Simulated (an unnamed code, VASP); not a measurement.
# C4F: VASP beside the unnamed code

INCAR

```
ALGO = Normal
EDIFF = 1E-7
EDIFFG = -0.04
ENCUT = 600
GGA = PE
IBRION = 2
ISIF = 3
ISMEAR = 0
IVDW = 12
LASPH = True
LCHARG = False
LREAL = False
LWAVE = False
NELM = 60
NSW = 90
PREC = Accurate
SIGMA = 0.1
```

The input KPOINTS:

```
k-points
0
Gamma
  6 6 6
```

File POSCAR:

```
C4F
1.0
   -2.5858910600      2.5858910600      2.5858910600
    2.5858910600     -2.5858910600      2.5858910600
    2.5858910600      2.5858910600     -2.5858910600
C F
4 1
Direct
    0.5000000000      0.5000000000      0.5000000000
    0.0000000000      0.0000000000      0.5000000000
    0.0000000000      0.5000000000      0.0000000000
    0.5000000000      0.0000000000      0.0000000000
    0.0000000000      0.0000000000      0.0000000000
```

Input for the unnamed code:

```yaml
crystal:
  lattice:
    - [-2.58589106, 2.58589106, 2.58589106]
    - [2.58589106, -2.58589106, 2.58589106]
    - [2.58589106, 2.58589106, -2.58589106]
  atoms:
    - { symbol: C, position: [0.5, 0.5, 0.5] }
    - { symbol: C, position: [0.0, 0.0, 0.5] }
    - { symbol: C, position: [0.0, 0.5, 0.0] }
    - { symbol: C, position: [0.5, 0.0, 0.0] }
    - { symbol: F, position: [0.0, 0.0, 0.0] }
basis:
  ecutwfc: 420
kpoints:
  mp_grid: { grid: [6, 6, 6] }
hamiltonian:
  xc: pbe
  dispersion: d3bj
scf:
  occupations: { method: gaussian, width: 0.1 }
  lower_state_search: "off"
output:
  forces: true
  stress: true
  eigenvalues: true
relax:
  adjacent_minimum: "off"
  f_tol: 0.04
  max_steps: 70
  cell: { stress_tol: 0.4 }
```

Alike in both runs: task relaxation of cell and atoms; functional PBE; dispersion D3(BJ); k mesh 6 × 6 × 6; occupations gaussian, width 0.1 eV; no spin polarisation.

|  | VASP | unnamed code |
| --- | --- | --- |
| version | VASP 6.6.1 | unnamed code |
| potentials or method | VASP PAW PBE potentials, release 64 (C, F), cutoff 600 eV | scalar-relativistic, plane waves, PAW |
| valence electrons in the cell | 23 | 23 |

VASP gave:

| Item | Value |
| --- | --- |
| gap on the k mesh at the Fermi level, each at its own relaxed structure (eV) | none |
| relaxed volume (Å³/atom) | 9.51 |
| relaxed cell length with the largest relative difference (Å) | 3.953 |

Q: What did the unnamed code give for the same quantities?

A: gap on the k mesh at the Fermi level, each at its own relaxed structure (eV): none; relaxed volume (Å³/atom): 9.52; relaxed cell length with the largest relative difference (Å): 3.954.

A gap of «none» marks a metal or a gap that the smearing closes. The unnamed code's warnings: dispersion switch in reach, relaxed geometry near dispersion switch.

Noted on VASP's run: the volume moved by over 15 %.

Run times:

|  | VASP | unnamed code |
| --- | --- | --- |
| wall time | not given | 14 s |
| run on | 1 core | 1 thread |
| processor | Intel Xeon Platinum 8375C (Ice Lake) | Intel Xeon Platinum 8259CL (Skylake/Cascade Lake) |
| launch command | `mpirun -np 1 vasp_std > vasp.out` | `dft run input.yaml --threads 1 --pin off --max-ram 2560MiB --backend cpu --events-out ev --progress --plain --runs-dir out` |

Each run was timed once on a host shared with other jobs, which can slow it. The unnamed code's time covers its whole relaxation, of 10 steps. The unnamed code was a development build.
